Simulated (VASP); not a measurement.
# CsPbBr3 (Pm-3m) in VASP: further runs

CsPbBr3 is run at these levels: PBEsol; tasks: single point, relaxation of cell and atoms.

Program: VASP 6.6.1. These are calculated values, not measurements. Logs are shortened: lines on timing, memory, paths and dates and some standing lists are left out, and cuts for length are marked.

## Step 1: The cell of the first run

Symmetry: Pm-3m, No. 221, cubic system. The conventional cell has a = 5.880 Å, b = 5.880 Å, c = 5.880 Å, α = 90.00°, β = 90.00°, γ = 90.00°. Cs (site symmetry m-3m) has 12 Br at 4.16 Å and 8 Pb at 5.09 Å within 5.5 Å. Pb (site symmetry m-3m) has 6 Br at 2.94 Å within 3.9 Å. Within 3.9 Å of Br (site symmetry 4/mmm) lie 2 Pb at 2.94 Å.

## Step 2: Single point, PBEsol

The input, INCAR:

```
SYSTEM = CsPbBr3
PREC = Accurate
ENCUT = 500
EDIFF = 1E-6
ISMEAR = 0
SIGMA = 0.02
LREAL = .False.
LASPH = .True.
NELM = 120
ALGO = Normal
ISIF = 2
LWAVE = .False.
LCHARG = .False.
GGA = PS
NBANDS = 30
GGA_COMPAT = .False.
```

The input, KPOINTS:

```
Automatic mesh
0
Gamma
  4 4 4
  0 0 0
```

The input, POSCAR:

```
CsPbBr3
1.0
    5.8796645524      0.0000000000      0.0000000000
    0.0000000000      5.8796645524      0.0000000000
    0.0000000000      0.0000000000      5.8796645524
Cs Pb Br
1 1 3
Direct
    0.0000000000      0.0000000000      0.0000000000
    0.5000000000      0.5000000000      0.5000000000
    0.5000000000      0.5000000000      0.0000000000
    0.5000000000      0.0000000000      0.5000000000
    0.0000000000      0.5000000000      0.5000000000
```

Potentials or basis: VASP PAW PBE potentials, release 64 (Cs_sv, Pb_d, Br).

The run is started by

```console
$ cat potpaw_PBE.64/Cs_sv/POTCAR potpaw_PBE.64/Pb_d/POTCAR potpaw_PBE.64/Br/POTCAR > POTCAR
$ mpirun -np 1 vasp_std > vasp.out
```

OUTCAR:

```text
SYSTEM = CsPbBr3
   PREC = Accurate
   ENCUT = 500
   EDIFF = 1E-6
   ISMEAR = 0
   LREAL = .False.
   LASPH = .True.
   NELM = 120
   ISIF = 2
   GGA = PS

 ion  position               nearest neighbor table
   1  0.000  0.000  0.000-
   2  0.500  0.500  0.500-   3 2.94   4 2.94   5 2.94   3 2.94   4 2.94   5 2.94
   3  0.500  0.500  0.000-   2 2.94   2 2.94
   4  0.500  0.000  0.500-   2 2.94   2 2.94
   5  0.000  0.500  0.500-   2 2.94   2 2.94

  LATTYP: Found a simple cubic cell.
 ALAT       =     5.8796645524

  Lattice vectors:

 A1 = (   5.8796645524,   0.0000000000,   0.0000000000)
 A2 = (   0.0000000000,   5.8796645524,   0.0000000000)
 A3 = (   0.0000000000,   0.0000000000,   5.8796645524)

Analysis of symmetry for initial positions (statically):
=====================================================================
 Subroutine PRICEL returns:
 Original cell was already a primitive cell.

 Routine SETGRP: Setting up the symmetry group for a
 simple cubic supercell.

 Subroutine GETGRP returns: Found 48 space group operations
 (whereof 48 operations were pure point group operations)
 out of a pool of 48 trial point group operations.

The static configuration has the point symmetry O_h .

Analysis of symmetry for dynamics (positions and initial velocities):
=====================================================================
 Subroutine PRICEL returns:
 Original cell was already a primitive cell.

 Routine SETGRP: Setting up the symmetry group for a
 simple cubic supercell.

 Subroutine GETGRP returns: Found 48 space group operations
 (whereof 48 operations were pure point group operations)
 out of a pool of 48 trial point group operations.

The dynamic configuration has the point symmetry O_h .

 Subroutine INISYM returns: Found 48 space group operations
 (whereof 48 operations are pure point group operations),
 and found     1 'primitive' translations

----------------------------------------------------------------------------------------

                                     Primitive cell

  volume of cell :     203.2627

  direct lattice vectors                    reciprocal lattice vectors
     5.879664552  0.000000000  0.000000000     0.170077730  0.000000000  0.000000000
     0.000000000  5.879664552  0.000000000     0.000000000  0.170077730  0.000000000
[... 76 lines left out ...]
   EDIFF  = 0.1E-05   stopping-criterion for ELM
   LREAL  =      F    real-space projection
   EDIFFG = 0.1E-04   stopping-criterion for IOM
   NSW    =      0    number of steps for IOM
   IBRION =     -1    ionic relax: 0-MD 1-quasi-New 2-CG
   NFREE  =      0    steps in history (QN), initial steepest desc. (CG)
   ISIF   =      2    stress and relaxation
   ISYM   =      2    0-nonsym 1-usesym 2-fastsym
   POTIM  = 0.5000    time-step for ionic-motion
   TEBEG  =    0.0;   TEEND  =   0.0 temperature during run
   PSTRESS=    0.0 pullay stress
   NELECT =      44.0000    total number of electrons
   NUPDOWN=      -1.0000    fix difference up-down
   EMIN   =  10.00;   EMAX   =-10.00  energy-range for DOS
   EFERMI =   0.00;   METHOD = LEGACY
   ISMEAR =     0;   SIGMA  =   0.02  broadening in eV -4-tet -1-fermi 0-gaus
   EFERMI_NEDOS =   21; number of points for ismear=-14 and -15
   IALGO  =     38    algorithm
   IMIX   =      4    mixing-type and parameters
     AMIX     =   0.40;   BMIX     =  1.00
     AMIX_MAG =   1.60;   BMIX_MAG =  1.00
  volume/ion in A,a.u.               =      40.65       274.34
  Fermi-wavevector in a.u.,A,eV,Ry     =   0.982969  1.857542 13.146332  0.966228
  Thomas-Fermi vector in A             =   2.114092
   LORBIT       =      0    0 simple, 1 ext, 2 COOP (PROOUT), +10 PAW based schemes
   GGA     = PS    functional components
   LHFCALC =     F    Hartree Fock is set to
   AEXX    =    0.0000 exact exchange contribution
   IVDW    =     0    specifies the selected vdW correction
   LEPSILON=     F    determine dielectric tensor
   LRPA    =     F    only Hartree local field effects (RPA)
 non-spin polarized calculation
 Gauss-broadening in eV      SIGMA  =   0.02
  energy-cutoff  :      500.00
  volume of cell :      203.26
 maximum number of plane-waves:      5232
 NGX is ok and might be reduce to    48
   NGX = 21   NGY = 21   NGZ = 21

 number of electron      43.9999998 magnetization

 Free energy of the ion-electron system (eV)
  ---------------------------------------------------
  ext. energy  EPLUGINS =         0.00000000
  ---------------------------------------------------
  free energy    TOTEN  =       -16.77430506 eV

  energy without entropy =      -16.77430506  energy(sigma->0) =      -16.77430506

 E-fermi :   1.3015     XC(G=0):  -7.7958

 val. band max:        1.1488957234   @ k =   0.5000   0.5000   0.5000
 cond. band min:       2.5899653787   @ k =   0.5000   0.5000   0.5000
 fundamental gap:      1.4410696553
 Fermi energy:         1.3015070178

 k-point     1 :       0.0000    0.0000    0.0000
  band No.  band energies     occupation
      1     -20.2794      2.00000
      2     -15.6675      2.00000
      3     -15.6675      2.00000
      4     -15.5020      2.00000
      5     -15.5020      2.00000
      6     -15.5020      2.00000
[... 319 lines left out ...]
     29       6.2961      0.00000
     30       7.5505      0.00000

------------------------ aborting loop because EDIFF is reached ----------------------------------------

  FORCE on cell =-STRESS in cart. coord.  units (eV):
  Direction    XX          YY          ZZ          XY          YZ          ZX
  --------------------------------------------------------------------------------------
  -------------------------------------------------------------------------------------
  Total        0.0227304      0.0227304      0.0227304      0.0000000      0.0000000     -0.0000000
  in kB        0.1791682      0.1791682      0.1791682      0.0000000      0.0000000     -0.0000000
  external PRESSURE =       0.1791682 kB  Pullay stress =       0.0000000 kB

 VOLUME and BASIS-vectors are now :
 -----------------------------------------------------------------------------
  energy-cutoff  :      500.00
  volume of cell :      203.26
      direct lattice vectors                 reciprocal lattice vectors
     5.879664552  0.000000000  0.000000000     0.170077730  0.000000000  0.000000000
     0.000000000  5.879664552  0.000000000     0.000000000  0.170077730  0.000000000
     0.000000000  0.000000000  5.879664552     0.000000000  0.000000000  0.170077730

 POSITION                                       TOTAL-FORCE (eV/Angst)
 -----------------------------------------------------------------------------------
      0.00000      0.00000      0.00000         0.000000      0.000000      0.000000
      2.93983      2.93983      2.93983         0.000000      0.000000      0.000000
      2.93983      2.93983      0.00000         0.000000      0.000000      0.000000
      2.93983      0.00000      2.93983         0.000000      0.000000      0.000000
      0.00000      2.93983      2.93983         0.000000      0.000000      0.000000
 -----------------------------------------------------------------------------------
    total drift:                                0.000000     -0.000000     -0.000000

  FREE ENERGIE OF THE ION-ELECTRON SYSTEM (eV)
  ---------------------------------------------------
  free  energy   TOTEN  =       -16.7743050577 eV

  energy  without entropy=      -16.7743050577  energy(sigma->0) =      -16.77430506
```

Wall time 58 s (1 thread of Intel Xeon 8259CL, shared host); peak memory 0.34 GiB.

Results:

```yaml
Free_energy: -16.7743 eV
Pressure: 0.0 GPa
Band_gap_on_the_k_mesh: 1.44 eV
```

Caveat: the PAW data sets were made with another functional, which shifts forces and pressure a little; spin-orbit coupling is left out, which moves the levels of the heavy elements. A k mesh can miss the band edges.

(Part 1 of 2 ends here.)
